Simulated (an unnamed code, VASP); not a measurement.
## Two plane-wave programs on MoS2

```
Mo S
1.0
     1.57156    0.90734    6.28129
    -1.57156    0.90734    6.28129
     0.00000   -1.81468    6.28129
Mo S
1 2
Direct
  0.00010 0.00010 0.00010
  0.25076 0.25076 0.25076
  0.41613 0.41613 0.41613
```

Alike in both runs: functional PBEsol; k mesh 12 × 12 × 12; occupations fermi-dirac, width 0.08 eV; no spin polarisation.

The unnamed code relaxed the structure, and its values are those at the end. VASP's run is a single point on that final structure, the one shown.

|  | VASP | unnamed code |
| --- | --- | --- |
| version | VASP 6.6.1 | unnamed code |
| potentials or method | VASP PAW PBE potentials, release 64 (Mo_sv, S) | PAW with the unnamed code's default frozen-core files, scalar-relativistic |
| plane-wave cutoff (eV) | 520 | 420 |
| valence electrons in the cell | 26 | 26 |

|  | VASP | unnamed code | unnamed code less VASP |
| --- | --- | --- | --- |
| pressure (GPa) | 0.0 | 0.0 | +0.01 |

VASP's potentials were made for PBE, not for PBEsol.

Run times:

|  | unnamed code | VASP |
| --- | --- | --- |
| wall time | 45 s | not given |
| run on | 2 threads | 1 core |
| processor | Arm Neoverse V2 | Intel Xeon 6975P-C (Granite Rapids) |
| launch command | `dft run input.yaml --threads 2 --pin off --max-ram 5120MiB --backend cpu --events-out ev --progress --plain --runs-dir out` | `mpirun -np 1 vasp_std > vasp.out` |

Each time is that of a single run on a host shared with other jobs, which can slow it. The unnamed code's time covers its whole relaxation, of 7 steps. The unnamed code was a development build.
